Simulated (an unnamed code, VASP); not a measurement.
One calculation of Al4VN2, two programs

INCAR

```
  PREC = Accurate
  ENCUT = 520
  EDIFF = 1E-6
  ISMEAR = 0
  SIGMA = 0.2
  LREAL = False
  LASPH = True
  NELM = 60
  ALGO = Normal
  ISIF = 2
  LWAVE = False
  LCHARG = False
  GGA = PE
  NBANDS = 26
```

File KPOINTS:

```
regular mesh
0
Gamma
  12 12 2
```

Contents of POSCAR:

```
Al4VN2
1.0
    2.8749883913      0.0000000000      0.0000000000
   -1.4374941957      2.4898129824      0.0000000000
    0.0000000000      0.0000000000     11.8046416489
Al V N
4 1 2
Direct
    0.6666666667      0.3333333333      0.2045145552
    0.3333333333      0.6666666667      0.7954854448
    0.3333333333      0.6666666667      0.4032643636
    0.6666666667      0.3333333333      0.5967356364
    0.0000000000      0.0000000000      0.0000000000
    0.6666666667      0.3333333333      0.8867070163
    0.3333333333      0.6666666667      0.1132929837
```

Input for the unnamed code:

```yaml
crystal:
  lattice:
    - [2.8749883913, 0.0, 0.0]
    - [-1.4374941957, 2.4898129824, 0.0]
    - [0.0, 0.0, 11.8046416489]
  atoms:
    - { symbol: Al, position: [0.6666666667, 0.3333333333, 0.2045145552] }
    - { symbol: Al, position: [0.3333333333, 0.6666666667, 0.7954854448] }
    - { symbol: Al, position: [0.3333333333, 0.6666666667, 0.4032643636] }
    - { symbol: Al, position: [0.6666666667, 0.3333333333, 0.5967356364] }
    - { symbol: V, position: [0.0, 0.0, 0.0] }
    - { symbol: "N", position: [0.6666666667, 0.3333333333, 0.8867070163] }
    - { symbol: "N", position: [0.3333333333, 0.6666666667, 0.1132929837] }
basis:
  ecutwfc: 420
kpoints:
  mp_grid: { grid: [12, 12, 2] }
hamiltonian:
  xc: pbe
scf:
  occupations: { method: gaussian, width: 0.2 }
  lower_state_search: "off"
output:
  forces: true
  stress: true
  eigenvalues: true
```

Alike in both runs: task single point; functional PBE; k mesh 12 × 12 × 2; occupations gaussian, width 0.2 eV; no spin polarisation.

|  | VASP | unnamed code |
| --- | --- | --- |
| version | VASP 6.6.1 | unnamed code |
| potentials or method | VASP PAW PBE potentials, release 64 (Al, V_sv, N) | scalar-relativistic, plane waves, PAW |
| plane-wave cutoff (eV) | 520 | 420 |
| valence electrons in the cell | 35 | 35 |

```tsv
	VASP	unnamed code	unnamed code less VASP
gap on the k mesh at the Fermi level (eV)	none	none	-
pressure (GPa)	0.1	0.1	-0.03
traceless stress, the component that is largest in VASP (GPa)	0.33	0.38	+0.050
rms of the force components (eV/Å)	0.019	0.012	-0.0072
```

Atom by atom the forces differ by 0.013 eV/Å (rms over components). A gap of «none» marks a metal or a gap that the smearing closes. With one functional, cell and mesh, what is left measures potentials, basis and numerics.

How long it took:

|  | unnamed code | VASP |
| --- | --- | --- |
| wall time | 5.5 s | not given |
| run on | 1 thread | 1 core |
| processor | Intel Xeon Platinum 8259CL (Skylake/Cascade Lake) | Intel Xeon 8259CL |
| launch command | `dft run input.yaml --threads 1 --pin off --max-ram 2560MiB --backend cpu --events-out ev --progress --plain --runs-dir out` | `mpirun -np 1 vasp_std > vasp.out` |

Each time is that of a single run on a host shared with other jobs, which can slow it. A run may also have computed things that aren't shown. The unnamed code was a development build. These times show the scale of the cost.
